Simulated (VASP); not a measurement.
A run of VASP 6.6.1 is set up as follows.

Contents of INCAR:

```
SYSTEM = LaTlSe2
ALGO     = Normal         ! electronic algorithm
EDIFF    = 1E-6           ! SCF threshold, eV
ENCUT    = 520            ! plane-wave cutoff, eV
GGA      = PS             ! functional
ISIF     = 2              ! what is computed and relaxed
ISMEAR   = -1             ! smearing method
LASPH    = .True.         ! aspherical terms in the spheres
LCHARG   = .False.        ! write CHGCAR
LREAL    = .False.        ! projectors in reciprocal space
LWAVE    = .False.        ! write WAVECAR
NBANDS   = 46             ! bands
NELM     = 100            ! most SCF steps
PREC     = Accurate       ! precision mode
SIGMA    = 0.03           ! smearing width, eV
```

Contents of KPOINTS:

```
k-points
0
Gamma
  6 4 4
  0 0 0
```

Contents of POSCAR:

```
LaTlSe2
1.0
    4.3319991799      0.0000000000      0.0000000000
    0.0000000000      6.1576329875      0.0000000000
    0.0000000000      0.0000000000      9.1919338809
Tl Se La
2 4 2
Direct
    0.0000000000      0.0000000000      0.8937888214
    0.5000000000      0.5000000000      0.1062111786
    0.0000000000      0.5000000000      0.8373545404
    0.5000000000      0.0000000000      0.1626454596
    0.0000000000      0.5000000000      0.3957849358
    0.5000000000      0.0000000000      0.6042150642
    0.0000000000      0.0000000000      0.3728431320
    0.5000000000      0.5000000000      0.6271568680
```

Potentials or basis: VASP PAW PBE potentials, release 64 (Tl_d, Se, La).

Run with:

```sh
$ cat potpaw_PBE.64/Tl_d/POTCAR potpaw_PBE.64/Se/POTCAR potpaw_PBE.64/La/POTCAR > POTCAR
$ mpirun -np 1 vasp_std > vasp.out
```

Q: What does it give for the band gap on the k mesh?

A: 1.07 eV (least direct gap 1.74 eV).

Q: Predict the pressure.

A: 0.0 GPa.

Q: Estimate the largest force.

A: 0.005 eV/Å.

Forces on the atoms (eV/Å):
```
Tl   0.000  0.000  0.000
Tl   0.000  0.000  0.000
Se   0.000  0.000  0.005
Se   0.000  0.000 -0.005
Se   0.000  0.000 -0.002
Se   0.000  0.000  0.002
La   0.000  0.000  0.001
La   0.000  0.000 -0.001
```

Caveat: the PAW data sets were made with another functional, which shifts forces and pressure a little; spin-orbit coupling is left out, which moves the levels of the heavy elements. A k mesh can miss the band edges.

Run time: the PBEsol single point behind this (8 atoms in its input) took 7.1 min (wall time) on one MPI rank of virtual AMD Turin. The host was shared with other jobs, which can slow a run.
